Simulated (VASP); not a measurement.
# Al3FeCo2 (P-3m1) in VASP: notebook, part 2 of 2

VASP 6.6.1. The steps go on from the part before.

## Step 3: Single point, PBE (10.59 Å³/atom)

This run uses another cell than the first one, of 10.59 Å³/atom.

Contents of INCAR:

```
SYSTEM = Al3FeCo2
ALGO = Fast
EDIFF = 1E-7
ENCUT = 520
GGA = PE
ISIF = 2
ISMEAR = 0
LASPH = .True.
LCHARG = .True.
LELF = .True.
LREAL = .False.
LVHAR = .True.
LWAVE = .False.
NBANDS = 26
NELM = 100
PREC = Accurate
SIGMA = 0.1
```

Contents of KPOINTS:

```
k-points
0
Gamma
  12 12 8
  0 0 0
```

Contents of POSCAR:

```
Al3FeCo2
1.0
    3.9140692007      0.0000000000      0.0000000000
   -1.9570346003      3.3896833600      0.0000000000
    0.0000000000      0.0000000000      4.7910515793
Al Fe Co
3 1 2
Direct
    0.0000000000      0.0000000000      0.0000000000
    0.6666666667      0.3333333333      0.3343748559
    0.3333333333      0.6666666667      0.6656251441
    0.0000000000      0.0000000000      0.5000000000
    0.3333333333      0.6666666667      0.1651976731
    0.6666666667      0.3333333333      0.8348023269
```

Potentials or basis: VASP PAW PBE potentials, release 64 (Al, Fe, Co).

Started as:

```sh
> cat potpaw_PBE.64/Al/POTCAR potpaw_PBE.64/Fe/POTCAR potpaw_PBE.64/Co/POTCAR > POTCAR
> mpirun -np 1 vasp_std > vasp.out
```

OUTCAR:

```text
SYSTEM = Al3FeCo2
   EDIFF = 1E-7
   ENCUT = 520
   GGA = PE
   ISIF = 2
   ISMEAR = 0
   LASPH = .True.
   LREAL = .False.
   NELM = 100
   PREC = Accurate

 ion  position               nearest neighbor table
   1  0.000  0.000  0.000-   5 2.39   6 2.39   5 2.39   6 2.39   6 2.39   5 2.39   4 2.40   4 2.40
                             2 2.77   3 2.77   3 2.77   2 2.77   3 2.77   2 2.77
   2  0.667  0.333  0.334-   6 2.39   4 2.40   4 2.40   4 2.40   6 2.40   5 2.40   5 2.40   5 2.40
                             3 2.76   3 2.76   3 2.76   1 2.77   1 2.77   1 2.77
   3  0.333  0.667  0.666-   5 2.39   4 2.40   4 2.40   4 2.40   5 2.40   6 2.40   6 2.40   6 2.40
                             2 2.76   2 2.76   2 2.76   1 2.77   1 2.77   1 2.77
   4  0.000  0.000  0.500-   2 2.40   3 2.40   3 2.40   2 2.40   2 2.40   3 2.40   1 2.40   1 2.40
                             6 2.77   5 2.77   6 2.77   5 2.77   6 2.77   5 2.77
   5  0.333  0.667  0.165-   3 2.39   1 2.39   1 2.39   1 2.39   3 2.40   2 2.40   2 2.40   2 2.40
                             6 2.76   6 2.76   6 2.76   4 2.77   4 2.77   4 2.77
   6  0.667  0.333  0.835-   2 2.39   1 2.39   1 2.39   1 2.39   2 2.40   3 2.40   3 2.40   3 2.40
                             5 2.76   5 2.76   5 2.76   4 2.77   4 2.77   4 2.77

  LATTYP: Found a hexagonal cell.
 ALAT       =     3.9140692007
 C/A-ratio  =     1.2240589866

  Lattice vectors:

 A1 = (   3.9140692007,   0.0000000000,   0.0000000000)
 A2 = (  -1.9570346003,   3.3896833600,   0.0000000000)
 A3 = (   0.0000000000,   0.0000000000,   4.7910515793)

Analysis of symmetry for initial positions (statically):
=====================================================================
 Subroutine PRICEL returns:
 Original cell was already a primitive cell.

 Routine SETGRP: Setting up the symmetry group for a
 hexagonal supercell.

 Subroutine GETGRP returns: Found 12 space group operations
 (whereof 12 operations were pure point group operations)
 out of a pool of 24 trial point group operations.

The static configuration has the point symmetry D_3d.

Analysis of symmetry for dynamics (positions and initial velocities):
=====================================================================
 Subroutine PRICEL returns:
 Original cell was already a primitive cell.

 Routine SETGRP: Setting up the symmetry group for a
 hexagonal supercell.

 Subroutine GETGRP returns: Found 12 space group operations
 (whereof 12 operations were pure point group operations)
 out of a pool of 24 trial point group operations.

The dynamic configuration has the point symmetry D_3d.

 Subroutine INISYM returns: Found 12 space group operations
 (whereof 12 operations are pure point group operations),
 and found     1 'primitive' translations

----------------------------------------------------------------------------------------

                                     Primitive cell

  volume of cell :      63.5651

  direct lattice vectors                    reciprocal lattice vectors
     3.914069201  0.000000000  0.000000000     0.255488585  0.147506403  0.000000000
    -1.957034600  3.389683360  0.000000000     0.000000000  0.295012806  0.000000000
     0.000000000  0.000000000  4.791051579     0.000000000  0.000000000  0.208722445

  length of vectors
     3.914069201  3.914069201  4.791051579     0.295012806  0.295012806  0.208722445
[... 50 lines left out ...]
  0.333333  0.000000  0.000000      6.000000
  0.416667  0.000000  0.000000      6.000000
[... 16 lines left out ...]
  0.166667  0.000000  0.125000      6.000000
  0.000000  0.166667  0.125000      6.000000
 [... further k-points ...]
   k-points           NKPTS =    131   k-points in BZ     NKDIM =    131   number of bands    NBANDS=     26
   number of dos      NEDOS =    301   number of ions     NIONS =      6
   total plane-waves  NPLWV =  32400
   dimension x,y,z NGX =    30 NGY =   30 NGZ =   36
   dimension x,y,z NGXF=    60 NGYF=   60 NGZF=   72
   ions per type =               3   1   2
   NGX,Y,Z   is equivalent  to a cutoff of  12.74, 12.74, 12.49 a.u.
   NGXF,Y,Z  is equivalent  to a cutoff of  25.48, 25.48, 24.98 a.u.
 SYSTEM =  Al3FeCo2
   PREC   = accura    normal or accurate (medium, high low for compatibility)
   ISTART =      0    job   : 0-new  1-cont  2-samecut
   ICHARG =      2    charge: 1-file 2-atom 10-const
   ISPIN  =      1    spin polarized calculation?
   LNONCOLLINEAR =      F non collinear calculations
   LSORBIT =      F    spin-orbit coupling
   LASPH  =      T    aspherical Exc in radial PAW
   ENCUT  =  520.0 eV  38.22 Ry    6.18 a.u.   7.28  7.28  8.91*2*pi/ulx,y,z
   NELM   =    100;   NELMIN=  2; NELMDL= -5     # of ELM steps
   EDIFF  = 0.1E-06   stopping-criterion for ELM
   LREAL  =      F    real-space projection
   EDIFFG = 0.1E-05   stopping-criterion for IOM
   NSW    =      0    number of steps for IOM
   IBRION =     -1    ionic relax: 0-MD 1-quasi-New 2-CG
   NFREE  =      0    steps in history (QN), initial steepest desc. (CG)
   ISIF   =      2    stress and relaxation
   ISYM   =      2    0-nonsym 1-usesym 2-fastsym
   POTIM  = 0.5000    time-step for ionic-motion
   TEBEG  =    0.0;   TEEND  =   0.0 temperature during run
   PSTRESS=    0.0 pullay stress
   NELECT =      35.0000    total number of electrons
   NUPDOWN=      -1.0000    fix difference up-down
   EMIN   =  10.00;   EMAX   =-10.00  energy-range for DOS
   EFERMI =   0.00;   METHOD = LEGACY
   ISMEAR =     0;   SIGMA  =   0.10  broadening in eV -4-tet -1-fermi 0-gaus
   EFERMI_NEDOS =   21; number of points for ismear=-14 and -15
   IALGO  =     68    algorithm
   IMIX   =      4    mixing-type and parameters
     AMIX     =   0.40;   BMIX     =  1.00
     AMIX_MAG =   1.60;   BMIX_MAG =  1.00
  volume/ion in A,a.u.               =      10.59        71.49
  Fermi-wavevector in a.u.,A,eV,Ry     =   1.341811  2.535655 24.496702  1.800457
  Thomas-Fermi vector in A             =   2.470015
   LORBIT       =      0    0 simple, 1 ext, 2 COOP (PROOUT), +10 PAW based schemes
   GGA     = PE    functional components
   LHFCALC =     F    Hartree Fock is set to
   AEXX    =    0.0000 exact exchange contribution
   IVDW    =     0    specifies the selected vdW correction
   LEPSILON=     F    determine dielectric tensor
   LRPA    =     F    only Hartree local field effects (RPA)
 non-spin polarized calculation
 RMM-DIIS sequential band-by-band and
 Gauss-broadening in eV      SIGMA  =   0.10
  energy-cutoff  :      520.00
  volume of cell :       63.57
 maximum number of plane-waves:      1751
 NGX is ok and might be reduce to    30
   NGX = 15   NGY = 15   NGZ = 17

 number of electron      34.9999999 magnetization

 Free energy of the ion-electron system (eV)
  ---------------------------------------------------
  ext. energy  EPLUGINS =         0.00000000
  ---------------------------------------------------
  free energy    TOTEN  =       -36.35661543 eV

  energy without entropy =      -36.34586129  energy(sigma->0) =      -36.35123836

 E-fermi :  10.6469     XC(G=0): -12.6995

 val. band max:       10.6393227277   @ k =   0.0833   0.0000   0.2500
 cond. band min:      10.6486979288   @ k =   0.1667   0.1667   0.2500
 fundamental gap:      0.0093752011
 Fermi energy:        10.6468951293

 k-point     1 :       0.0000    0.0000    0.0000
  band No.  band energies     occupation
      1      -0.5204      2.00000
      2       5.0287      2.00000
      3       5.0341      2.00000
      4       7.4013      2.00000
      5       7.4013      2.00000
      6       7.5591      2.00000
[... 685 lines left out ...]
     25      16.5690      0.00000
     26      17.4751      0.00000

 [... further k-points ...]

------------------------ aborting loop because EDIFF is reached ----------------------------------------

  FORCE on cell =-STRESS in cart. coord.  units (eV):
  Direction    XX          YY          ZZ          XY          YZ          ZX
  --------------------------------------------------------------------------------------
  -------------------------------------------------------------------------------------
  Total        8.2548349      8.2548349      8.2562505      0.0000000      0.0000000      0.0000000
  in kB      208.0657031    208.0657031    208.1013819      0.0000000      0.0000000      0.0000000
  external PRESSURE =     208.0775961 kB  Pullay stress =       0.0000000 kB

 VOLUME and BASIS-vectors are now :
 -----------------------------------------------------------------------------
  energy-cutoff  :      520.00
  volume of cell :       63.57
      direct lattice vectors                 reciprocal lattice vectors
     3.914069201  0.000000000  0.000000000     0.255488585  0.147506403  0.000000000
    -1.957034600  3.389683360  0.000000000     0.000000000  0.295012806  0.000000000
     0.000000000  0.000000000  4.791051579     0.000000000  0.000000000  0.208722445

 POSITION                                       TOTAL-FORCE (eV/Angst)
 -----------------------------------------------------------------------------------
      0.00000      0.00000      0.00000         0.000000      0.000000      0.000000
      1.95703      1.12989      1.60201         0.000000      0.000000     -0.004081
     -0.00000      2.25979      3.18904        -0.000000     -0.000000      0.004081
      0.00000      0.00000      2.39553         0.000000      0.000000      0.000000
     -0.00000      2.25979      0.79147         0.000000      0.000000     -0.012645
      1.95703      1.12989      3.99958         0.000000     -0.000000      0.012645
 -----------------------------------------------------------------------------------
    total drift:                               -0.000000      0.000000      0.000000

  FREE ENERGIE OF THE ION-ELECTRON SYSTEM (eV)
  ---------------------------------------------------
  free  energy   TOTEN  =       -36.3566154323 eV

  energy  without entropy=      -36.3458612872  energy(sigma->0) =      -36.35123836
```

Run time: 9.6 min. Hardware: 1 thread of Intel Xeon 8259CL, shared host; peak memory 0.34 GiB.

Results:

| Item | Value |
| --- | --- |
| Free energy | -36.3566 eV |
| Pressure | 20.8 GPa |
| Largest force | 0.013 eV/Å |
| Band gap on the k mesh | zero (an odd number of electrons rules out a gap without spin polarisation) |

Forces on the atoms (eV/Å):
```
Al   0.000  0.000  0.000
Al   0.000  0.000 -0.004
Al   0.000  0.000  0.004
Fe   0.000  0.000  0.000
Co   0.000  0.000 -0.013
Co   0.000  0.000  0.013
```

Caveat: the cell stands under pressure; the run has no spin polarisation. Spin polarisation is off, so any magnetic state and its effect on volume and gap are missing.

## Step 4: Single point, PBE (10.94 Å³/atom)

This run uses another cell than the first one, of 10.94 Å³/atom.

Contents of INCAR:

```
PREC = Accurate ; ENCUT = 520
EDIFF = 1E-6 ; ISMEAR = 0
SIGMA = 0.1 ; LREAL = F
LASPH = T ; NELM = 60
ALGO = Fast ; ISIF = 2
LWAVE = F ; LCHARG = F
GGA = PE ; NBANDS = 26
```

Contents of KPOINTS:

```
regular mesh
0
Gamma
  12 12 8
```

Contents of POSCAR:

```
Al3FeCo2
1.0
    3.9566349687      0.0000000000      0.0000000000
   -1.9783174843      3.4265463964      0.0000000000
    0.0000000000      0.0000000000      4.8430877414
Al Fe Co
3 1 2
Direct
    0.0000000000      0.0000000000      0.0000000000
    0.6666666667      0.3333333333      0.3343646651
    0.3333333333      0.6666666667      0.6656353349
    0.0000000000      0.0000000000      0.5000000000
    0.3333333333      0.6666666667      0.1653118181
    0.6666666667      0.3333333333      0.8346881819
```

Potentials or basis: VASP PAW PBE potentials, release 64 (Al, Fe, Co).

Started as:

```sh
> cat potpaw_PBE.64/Al/POTCAR potpaw_PBE.64/Fe/POTCAR potpaw_PBE.64/Co/POTCAR > POTCAR
> mpirun -np 1 vasp_std > vasp.out
```

OUTCAR:

```text
PREC = Accurate
   ENCUT = 520
   EDIFF = 1E-6
   ISMEAR = 0
   LREAL = F
   LASPH = T
   NELM = 60
   ISIF = 2
   GGA = PE

 ion  position               nearest neighbor table
   1  0.000  0.000  0.000-   5 2.42   6 2.42   5 2.42   6 2.42   6 2.42   5 2.42   4 2.42   4 2.42
                             2 2.80   3 2.80   3 2.80   2 2.80   3 2.80   2 2.80
   2  0.667  0.333  0.334-   6 2.42   4 2.42   4 2.42   4 2.42   6 2.42   5 2.43   5 2.43   5 2.43
                             3 2.79   3 2.79   3 2.79   1 2.80   1 2.80   1 2.80
   3  0.333  0.667  0.666-   5 2.42   4 2.42   4 2.42   4 2.42   5 2.42   6 2.43   6 2.43   6 2.43
                             2 2.79   2 2.79   2 2.79   1 2.80   1 2.80   1 2.80
   4  0.000  0.000  0.500-   2 2.42   3 2.42   3 2.42   2 2.42   2 2.42   3 2.42   1 2.42   1 2.42
                             6 2.80   5 2.80   6 2.80   5 2.80   6 2.80   5 2.80
   5  0.333  0.667  0.165-   3 2.42   1 2.42   1 2.42   1 2.42   3 2.42   2 2.43   2 2.43   2 2.43
                             6 2.79   6 2.79   6 2.79   4 2.80   4 2.80   4 2.80
   6  0.667  0.333  0.835-   2 2.42   1 2.42   1 2.42   1 2.42   2 2.42   3 2.43   3 2.43   3 2.43
                             5 2.79   5 2.79   5 2.79   4 2.80   4 2.80   4 2.80

  LATTYP: Found a hexagonal cell.
 ALAT       =     3.9566349687
 C/A-ratio  =     1.2240420912

  Lattice vectors:

 A1 = (   3.9566349687,   0.0000000000,   0.0000000000)
 A2 = (  -1.9783174843,   3.4265463964,   0.0000000000)
 A3 = (   0.0000000000,   0.0000000000,   4.8430877414)

Analysis of symmetry for initial positions (statically):
=====================================================================
 Subroutine PRICEL returns:
 Original cell was already a primitive cell.

 Routine SETGRP: Setting up the symmetry group for a
 hexagonal supercell.

 Subroutine GETGRP returns: Found 12 space group operations
 (whereof 12 operations were pure point group operations)
 out of a pool of 24 trial point group operations.

The static configuration has the point symmetry D_3d.

Analysis of symmetry for dynamics (positions and initial velocities):
=====================================================================
[... 144 lines left out ...]
   LHFCALC =     F    Hartree Fock is set to
   AEXX    =    0.0000 exact exchange contribution
   IVDW    =     0    specifies the selected vdW correction
   LEPSILON=     F    determine dielectric tensor
   LRPA    =     F    only Hartree local field effects (RPA)
 non-spin polarized calculation
 RMM-DIIS sequential band-by-band and
 Gauss-broadening in eV      SIGMA  =   0.10
  energy-cutoff  :      520.00
  volume of cell :       65.66
 maximum number of plane-waves:      1801
 NGX is ok and might be reduce to    30
   NGX = 15   NGY = 15   NGZ = 19

 number of electron      35.0000007 magnetization

 Free energy of the ion-electron system (eV)
  ---------------------------------------------------
  ext. energy  EPLUGINS =         0.00000000
  ---------------------------------------------------
  free energy    TOTEN  =       -36.57310716 eV

  energy without entropy =      -36.56190364  energy(sigma->0) =      -36.56750540

 E-fermi :  10.2299     XC(G=0): -12.5383

 val. band max:       10.2239522492   @ k =   0.0833  -0.0000   0.2500
 cond. band min:      10.2302237333   @ k =   0.1667   0.1667   0.2500
 fundamental gap:      0.0062714840
 Fermi energy:        10.2299305413

 k-point     1 :       0.0000    0.0000    0.0000
  band No.  band energies     occupation
      1      -0.7376      2.00000
      2       4.7214      2.00000
      3       4.7283      2.00000
      4       7.1024      2.00000
      5       7.1024      2.00000
      6       7.2516      2.00000
[... 685 lines left out ...]
     25      15.9748      0.00000
     26      16.8391      0.00000

 [... further k-points ...]

------------------------ aborting loop because EDIFF is reached ----------------------------------------

  FORCE on cell =-STRESS in cart. coord.  units (eV):
  Direction    XX          YY          ZZ          XY          YZ          ZX
  --------------------------------------------------------------------------------------
  -------------------------------------------------------------------------------------
  Total        5.2020477      5.2020477      5.2034620      0.0000000      0.0000000      0.0000000
  in kB      126.9345863    126.9345863    126.9690964      0.0000000      0.0000000      0.0000000
  external PRESSURE =     126.9460896 kB  Pullay stress =       0.0000000 kB

 VOLUME and BASIS-vectors are now :
 -----------------------------------------------------------------------------
  energy-cutoff  :      520.00
  volume of cell :       65.66
      direct lattice vectors                 reciprocal lattice vectors
     3.956634969  0.000000000  0.000000000     0.252740020  0.145919518  0.000000000
    -1.978317484  3.426546396  0.000000000     0.000000000  0.291839037  0.000000000
     0.000000000  0.000000000  4.843087741     0.000000000  0.000000000  0.206479844

 POSITION                                       TOTAL-FORCE (eV/Angst)
 -----------------------------------------------------------------------------------
      0.00000      0.00000      0.00000         0.000000      0.000000     -0.000000
      1.97832      1.14218      1.61936         0.000000      0.000000     -0.003489
     -0.00000      2.28436      3.22373        -0.000000     -0.000000      0.003489
      0.00000      0.00000      2.42154         0.000000      0.000000     -0.000000
     -0.00000      2.28436      0.80062        -0.000000      0.000000     -0.011763
      1.97832      1.14218      4.04247         0.000000      0.000000      0.011763
 -----------------------------------------------------------------------------------
    total drift:                               -0.000000      0.000000      0.000000

  FREE ENERGIE OF THE ION-ELECTRON SYSTEM (eV)
  ---------------------------------------------------
  free  energy   TOTEN  =       -36.5731071643 eV

  energy  without entropy=      -36.5619036415  energy(sigma->0) =      -36.56750540
```

Run time: 7.4 min. Hardware: 1 thread of Intel Xeon 8259CL, shared host; peak memory 0.35 GiB.

Results:

- Free energy: -36.5731 eV
- Pressure: 12.7 GPa
- Largest force: 0.012 eV/Å
- Band gap on the k mesh: zero (an odd number of electrons rules out a gap without spin polarisation)

Forces in eV/Å, atoms in the order of the input:
```
Al   0.000  0.000  0.000
Al   0.000  0.000 -0.003
Al   0.000  0.000  0.003
Fe   0.000  0.000  0.000
Co   0.000  0.000 -0.012
Co   0.000  0.000  0.012
```

Levels at points of the mesh, in eV from the Fermi level:
| k point | band 14 | band 15 | band 16 | band 17 | band 18 | band 19 | band 20 | band 21 | band 22 | band 23 |
| --- | --- | --- | --- | --- | --- | --- | --- | --- | --- | --- |
| (0.00, 0.00, 0.00) | -0.60 | -0.60 | -0.23 | -0.23 | -0.17 | 3.31 | 3.31 | 3.56 | 3.56 | 5.57 |
| (0.50, 0.00, 0.00) | -1.21 | -0.94 | -0.88 | -0.68 | -0.52 | 0.46 | 1.67 | 2.06 | 3.34 | 4.50 |
| (0.00, 0.00, 0.50) | -0.61 | -0.61 | 0.48 | 0.48 | 2.92 | 2.92 | 2.93 | 4.34 | 4.34 | 4.55 |
| (0.50, 0.00, 0.50) | -1.13 | -1.03 | -0.71 | -0.55 | -0.12 | 0.93 | 1.77 | 2.13 | 3.92 | 4.37 |

Caveat: the cell stands under pressure; the run has no spin polarisation. Spin polarisation is off, so any magnetic state and its effect on volume and gap are missing.

## Step 5: Summary

```tsv
cell	further INCAR settings	gap on the mesh (eV)	pressure (GPa)	largest force (eV/Å)
a = 3.871, b = 3.871, c = 4.738 Å, angles 90.0, 90.0, 120.0°, 6 atoms	ALGO = Fast; EDIFF = 1e-06; NBANDS = 26	none	30.1	0.01
a = 3.914, b = 3.914, c = 4.791 Å, angles 90.0, 90.0, 120.0°, 6 atoms	ALGO = Fast; EDIFF = 1e-07; NBANDS = 26	none	20.8	0.01
a = 3.957, b = 3.957, c = 4.843 Å, angles 90.0, 90.0, 120.0°, 6 atoms	ALGO = Fast; EDIFF = 1e-06; NBANDS = 26	none	12.7	0.01
```

Alike in all rows: task single point; level PBE; potentials or basis VASP PAW PBE potentials, release 64 (Al, Fe, Co); no spin polarisation; k mesh 12 × 12 × 8; cutoff (eV) 520; smearing gaussian 0.1 eV.

Caveats: the cell stands under pressure; the run has no spin polarisation.

Total energies depend on the potentials used, so only differences within one code and one set of settings carry meaning.
